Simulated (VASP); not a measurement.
# CsBe3Ge3 (Pm-3m) in VASP: single point with PBE

Aim: the single point of CsBe3Ge3 with PBE.

Program: VASP 6.6.1. These are calculated values, not measurements. Logs are shortened: lines on timing, memory, paths and dates and some standing lists are left out, and cuts for length are marked.

## (1) The cell of the first run

Symmetry: Pm-3m, No. 221, cubic system. Conventional cell: a = 5.421 Å, b = 5.421 Å, c = 5.421 Å, α = 90.00°, β = 90.00°, γ = 90.00°. Within 3.6 Å of Cs (site symmetry m-3m) lie 6 Ge at 2.71 Å. Be (site symmetry 4/mmm) has 4 Ge at 2.71 Å within 3.6 Å. Ge (site symmetry 4/mmm) has 2 Cs at 2.71 Å and 4 Be at 2.71 Å within 3.6 Å.

## (2) Single point, PBE

INCAR reads:

```
SYSTEM = CsBe3Ge3
PREC = Accurate
ENCUT = 600
EDIFF = 1E-6
ISMEAR = 0
SIGMA = 0.1
LREAL = .False.
LASPH = .True.
NELM = 120
ALGO = Normal
ISIF = 2
LWAVE = .False.
LCHARG = .False.
GGA = PE
NBANDS = 38
GGA_COMPAT = .False.
```

KPOINTS reads:

```
regular mesh
0
Gamma
  8 8 8
  0 0 0
```

POSCAR reads:

```
CsBe3Ge3
1.0
    5.4213048598      0.0000000000      0.0000000000
    0.0000000000      5.4213048598      0.0000000000
    0.0000000000      0.0000000000      5.4213048598
Cs Be Ge
1 3 3
Direct
    0.0000000000      0.0000000000      0.0000000000
    0.0000000000      0.5000000000      0.5000000000
    0.5000000000      0.0000000000      0.5000000000
    0.5000000000      0.5000000000      0.0000000000
    0.5000000000      0.0000000000      0.0000000000
    0.0000000000      0.5000000000      0.0000000000
    0.0000000000      0.0000000000      0.5000000000
```

Potentials or basis: VASP PAW PBE potentials, release 64 (Cs_sv, Be, Ge_d).

On the command line:

```bash
$ cat potpaw_PBE.64/Cs_sv/POTCAR potpaw_PBE.64/Be/POTCAR potpaw_PBE.64/Ge_d/POTCAR > POTCAR
$ mpirun -np 1 vasp_std > vasp.out
```

OUTCAR:

```text
SYSTEM = CsBe3Ge3
   PREC = Accurate
   ENCUT = 600
   EDIFF = 1E-6
   ISMEAR = 0
   LREAL = .False.
   LASPH = .True.
   NELM = 120
   ISIF = 2
   GGA = PE

 ion  position               nearest neighbor table
   1  0.000  0.000  0.000-   5 2.71   6 2.71   7 2.71   7 2.71   6 2.71   5 2.71
   2  0.000  0.500  0.500-
   3  0.500  0.000  0.500-
   4  0.500  0.500  0.000-
   5  0.500  0.000  0.000-   1 2.71   1 2.71
   6  0.000  0.500  0.000-   1 2.71   1 2.71
   7  0.000  0.000  0.500-   1 2.71   1 2.71

  LATTYP: Found a simple cubic cell.
 ALAT       =     5.4213048598

  Lattice vectors:

 A1 = (   5.4213048598,   0.0000000000,   0.0000000000)
 A2 = (   0.0000000000,   5.4213048598,   0.0000000000)
 A3 = (   0.0000000000,   0.0000000000,   5.4213048598)

Analysis of symmetry for initial positions (statically):
=====================================================================
 Subroutine PRICEL returns:
 Original cell was already a primitive cell.

 Routine SETGRP: Setting up the symmetry group for a
 simple cubic supercell.

 Subroutine GETGRP returns: Found 48 space group operations
 (whereof 48 operations were pure point group operations)
 out of a pool of 48 trial point group operations.

The static configuration has the point symmetry O_h .

Analysis of symmetry for dynamics (positions and initial velocities):
=====================================================================
 Subroutine PRICEL returns:
 Original cell was already a primitive cell.

 Routine SETGRP: Setting up the symmetry group for a
 simple cubic supercell.

 Subroutine GETGRP returns: Found 48 space group operations
 (whereof 48 operations were pure point group operations)
 out of a pool of 48 trial point group operations.

The dynamic configuration has the point symmetry O_h .

 Subroutine INISYM returns: Found 48 space group operations
 (whereof 48 operations are pure point group operations),
 and found     1 'primitive' translations

----------------------------------------------------------------------------------------

                                     Primitive cell

  volume of cell :     159.3351

  direct lattice vectors                    reciprocal lattice vectors
     5.421304860  0.000000000  0.000000000     0.184457437  0.000000000  0.000000000
     0.000000000  5.421304860  0.000000000     0.000000000  0.184457437  0.000000000
     0.000000000  0.000000000  5.421304860     0.000000000  0.000000000  0.184457437

  length of vectors
     5.421304860  5.421304860  5.421304860     0.184457437  0.184457437  0.184457437

  position of ions in fractional coordinates (direct lattice)
     0.000000000  0.000000000  0.000000000
     0.000000000  0.500000000  0.500000000
     0.500000000  0.000000000  0.500000000
     0.500000000  0.500000000  0.000000000
     0.500000000  0.000000000  0.000000000
     0.000000000  0.500000000  0.000000000
     0.000000000  0.000000000  0.500000000

  ion indices of the primitive-cell ions
   primitive index   ion index
                 1           1
                 2           2
                 3           3
                 4           4
                 5           5
                 6           6
                 7           7

----------------------------------------------------------------------------------------

 KPOINTS: regular mesh

Automatic generation of k-mesh.
 Grid dimensions read from file:
 generate k-points for:    8    8    8

 Generating k-lattice:

  Cartesian coordinates                     Fractional coordinates (reciprocal lattice)
     0.023057180  0.000000000  0.000000000     0.125000000  0.000000000  0.000000000
     0.000000000  0.023057180  0.000000000     0.000000000  0.125000000  0.000000000
     0.000000000  0.000000000  0.023057180     0.000000000  0.000000000  0.125000000

  Length of vectors
     0.023057180  0.023057180  0.023057180

  Shift w.r.t. Gamma in fractional coordinates (k-lattice)
     0.000000000  0.000000000  0.000000000

 Subroutine IBZKPT returns following result:
 ===========================================

 Found     35 irreducible k-points:

 Following reciprocal coordinates:
            Coordinates               Weight
  0.000000  0.000000  0.000000      1.000000
  0.125000  0.000000  0.000000      6.000000
  0.250000  0.000000  0.000000      6.000000
  0.375000  0.000000  0.000000      6.000000
  0.500000  0.000000  0.000000      3.000000
  0.125000  0.125000  0.000000     12.000000
[... 16 lines left out ...]
  0.375000  0.375000  0.125000     24.000000
  0.500000  0.375000  0.125000     24.000000
 [... further k-points ...]
   k-points           NKPTS =     35   k-points in BZ     NKDIM =     35   number of bands    NBANDS=     38
   number of dos      NEDOS =    301   number of ions     NIONS =      7
   total plane-waves  NPLWV = 110592
   dimension x,y,z NGX =    48 NGY =   48 NGZ =   48
   dimension x,y,z NGXF=    96 NGYF=   96 NGZF=   96
   ions per type =               1   3   3
   NGX,Y,Z   is equivalent  to a cutoff of  14.72, 14.72, 14.72 a.u.
   NGXF,Y,Z  is equivalent  to a cutoff of  29.44, 29.44, 29.44 a.u.
 SYSTEM =  CsBe3Ge3
   PREC   = accura    normal or accurate (medium, high low for compatibility)
   ISTART =      0    job   : 0-new  1-cont  2-samecut
   ICHARG =      2    charge: 1-file 2-atom 10-const
   ISPIN  =      1    spin polarized calculation?
   LNONCOLLINEAR =      F non collinear calculations
   LSORBIT =      F    spin-orbit coupling
   LASPH  =      T    aspherical Exc in radial PAW
   ENCUT  =  600.0 eV  44.10 Ry    6.64 a.u.  10.83 10.83 10.83*2*pi/ulx,y,z
   NELM   =    120;   NELMIN=  2; NELMDL= -5     # of ELM steps
   EDIFF  = 0.1E-05   stopping-criterion for ELM
   LREAL  =      F    real-space projection
   EDIFFG = 0.1E-04   stopping-criterion for IOM
   NSW    =      0    number of steps for IOM
   IBRION =     -1    ionic relax: 0-MD 1-quasi-New 2-CG
   NFREE  =      0    steps in history (QN), initial steepest desc. (CG)
   ISIF   =      2    stress and relaxation
   ISYM   =      2    0-nonsym 1-usesym 2-fastsym
   POTIM  = 0.5000    time-step for ionic-motion
   TEBEG  =    0.0;   TEEND  =   0.0 temperature during run
   PSTRESS=    0.0 pullay stress
   NELECT =      57.0000    total number of electrons
   NUPDOWN=      -1.0000    fix difference up-down
   EMIN   =  10.00;   EMAX   =-10.00  energy-range for DOS
   EFERMI =   0.00;   METHOD = LEGACY
   ISMEAR =     0;   SIGMA  =   0.10  broadening in eV -4-tet -1-fermi 0-gaus
   EFERMI_NEDOS =   21; number of points for ismear=-14 and -15
   IALGO  =     38    algorithm
   IMIX   =      4    mixing-type and parameters
     AMIX     =   0.40;   BMIX     =  1.00
     AMIX_MAG =   1.60;   BMIX_MAG =  1.00
  volume/ion in A,a.u.               =      22.76       153.61
  Fermi-wavevector in a.u.,A,eV,Ry     =   1.162151  2.196147 18.375965  1.350595
  Thomas-Fermi vector in A             =   2.298715
   LORBIT       =      0    0 simple, 1 ext, 2 COOP (PROOUT), +10 PAW based schemes
   GGA     = PE    functional components
   LHFCALC =     F    Hartree Fock is set to
   AEXX    =    0.0000 exact exchange contribution
   IVDW    =     0    specifies the selected vdW correction
   LEPSILON=     F    determine dielectric tensor
   LRPA    =     F    only Hartree local field effects (RPA)
 non-spin polarized calculation
 Gauss-broadening in eV      SIGMA  =   0.10
  energy-cutoff  :      600.00
  volume of cell :      159.34
 maximum number of plane-waves:      5400
 NGX is ok and might be reduce to    48
   NGX = 21   NGY = 21   NGZ = 21

 number of electron      56.9999982 magnetization

 Free energy of the ion-electron system (eV)
  ---------------------------------------------------
  ext. energy  EPLUGINS =         0.00000000
  ---------------------------------------------------
  free energy    TOTEN  =       -15.73782194 eV

  energy without entropy =      -15.71945221  energy(sigma->0) =      -15.72863708

 E-fermi :   3.3085     XC(G=0):  -9.1393

 val. band max:        3.2860814507   @ k =   0.5000   0.3750   0.3750
 cond. band min:       3.3358998660   @ k =   0.1250   0.0000   0.0000
 fundamental gap:      0.0498184153
 Fermi energy:         3.3085326510

 k-point     1 :       0.0000    0.0000    0.0000
  band No.  band energies     occupation
      1     -21.3768      2.00000
      2     -21.2321      2.00000
      3     -21.2321      2.00000
      4     -21.1680      2.00000
      5     -21.1680      2.00000
      6     -21.1680      2.00000
[... 30 lines left out ...]
     37       6.8568      0.00000
     38       7.6866      0.00000

 k-point     2 :       0.1250    0.0000    0.0000
  band No.  band energies     occupation
      1     -21.3706      2.00000
      2     -21.2332      2.00000
      3     -21.2321      2.00000
      4     -21.1680      2.00000
      5     -21.1674      2.00000
      6     -21.1674      2.00000
[... 30 lines left out ...]
     37       6.8363      0.00000
     38       7.2286      0.00000

 k-point     3 :       0.2500    0.0000    0.0000
  band No.  band energies     occupation
      1     -21.3551      2.00000
      2     -21.2361      2.00000
      3     -21.2322      2.00000
      4     -21.1680      2.00000
      5     -21.1659      2.00000
      6     -21.1659      2.00000
[... 30 lines left out ...]
     37       7.0196      0.00000
     38       7.0196      0.00000

 k-point     4 :       0.3750    0.0000    0.0000
  band No.  band energies     occupation
      1     -21.3383      2.00000
      2     -21.2401      2.00000
      3     -21.2322      2.00000
      4     -21.1679      2.00000
      5     -21.1636      2.00000
      6     -21.1636      2.00000
[... 30 lines left out ...]
     37       7.2018      0.00000
     38       7.2018      0.00000
[... 703 lines left out ...]
      4     -21.1658      2.00000
      5     -21.1611      2.00000
      6     -21.1610      2.00000
[... 30 lines left out ...]
     37       7.5508      0.00000
     38       7.6691      0.00000

 k-point    23 :       0.3750    0.3750    0.1250
  band No.  band energies     occupation
      1     -21.2934      2.00000
      2     -21.2410      2.00000
      3     -21.2390      2.00000
      4     -21.1644      2.00000
      5     -21.1627      2.00000
      6     -21.1619      2.00000
[... 30 lines left out ...]
     37       7.8278      0.00000
     38       8.4625      0.00000

 k-point    24 :       0.5000    0.3750    0.1250
  band No.  band energies     occupation
      1     -21.2854      2.00000
      2     -21.2425      2.00000
      3     -21.2398      2.00000
      4     -21.1640      2.00000
      5     -21.1613      2.00000
      6     -21.1611      2.00000
[... 30 lines left out ...]
     37       7.5907      0.00000
     38       7.6724      0.00000

 [... further k-points ...]
[... 5 lines left out ...]
  --------------------------------------------------------------------------------------
  -------------------------------------------------------------------------------------
  Total        0.3899546      0.3899546      0.3899546      0.0000000     -0.0000000      0.0000000
  in kB        3.9211475      3.9211475      3.9211475      0.0000000     -0.0000000      0.0000000
  external PRESSURE =       3.9211475 kB  Pullay stress =       0.0000000 kB

 VOLUME and BASIS-vectors are now :
 -----------------------------------------------------------------------------
  energy-cutoff  :      600.00
  volume of cell :      159.34
      direct lattice vectors                 reciprocal lattice vectors
     5.421304860  0.000000000  0.000000000     0.184457437  0.000000000  0.000000000
     0.000000000  5.421304860  0.000000000     0.000000000  0.184457437  0.000000000
     0.000000000  0.000000000  5.421304860     0.000000000  0.000000000  0.184457437

 POSITION                                       TOTAL-FORCE (eV/Angst)
 -----------------------------------------------------------------------------------
      0.00000      0.00000      0.00000         0.000000      0.000000      0.000000
      0.00000      2.71065      2.71065         0.000000      0.000000      0.000000
      2.71065      0.00000      2.71065         0.000000      0.000000      0.000000
      2.71065      2.71065      0.00000         0.000000      0.000000      0.000000
      2.71065      0.00000      0.00000         0.000000      0.000000      0.000000
      0.00000      2.71065      0.00000         0.000000      0.000000      0.000000
      0.00000      0.00000      2.71065         0.000000      0.000000      0.000000
 -----------------------------------------------------------------------------------
    total drift:                                0.000000      0.000000      0.000000

  FREE ENERGIE OF THE ION-ELECTRON SYSTEM (eV)
  ---------------------------------------------------
  free  energy   TOTEN  =       -15.7378219429 eV

  energy  without entropy=      -15.7194522100  energy(sigma->0) =      -15.72863708
```

It took 3.3 min on 1 thread of Intel Xeon (Emerald Rapids), shared host; peak memory 0.46 GiB.

What came out:

```
Free energy            : -15.7378 eV
Pressure               : 0.4 GPa
Band gap on the k mesh : zero (an odd number of electrons rules out a gap without spin polarisation)
```

Levels at points of the mesh, in eV from the Fermi level:
| k point | band 26 | band 27 | band 28 | band 29 | band 30 | band 31 | band 32 | band 33 |
| --- | --- | --- | --- | --- | --- | --- | --- | --- |
| (0.00, 0.00, 0.00) | -1.16 | -1.16 | -1.16 | -0.23 | 0.25 | 0.25 | 2.58 | 2.58 |
| (0.50, 0.00, 0.00) | -2.41 | -1.49 | -1.49 | -1.03 | 0.25 | 2.83 | 2.83 | 2.84 |
| (0.50, 0.50, 0.00) | -2.20 | -2.20 | -0.86 | -0.86 | 1.02 | 1.60 | 1.69 | 3.30 |
| (0.50, 0.50, 0.50) | -1.01 | -0.71 | -0.68 | -0.68 | 2.01 | 2.01 | 2.01 | 2.99 |

Caveat: spin-orbit coupling is left out, which moves the levels of the heavy elements; an odd number of electrons without spin polarisation forces a metal; a magnetic or distorted state may lie lower.

The gap in the log of VASP goes by the Fermi energy; the results here count the filled bands.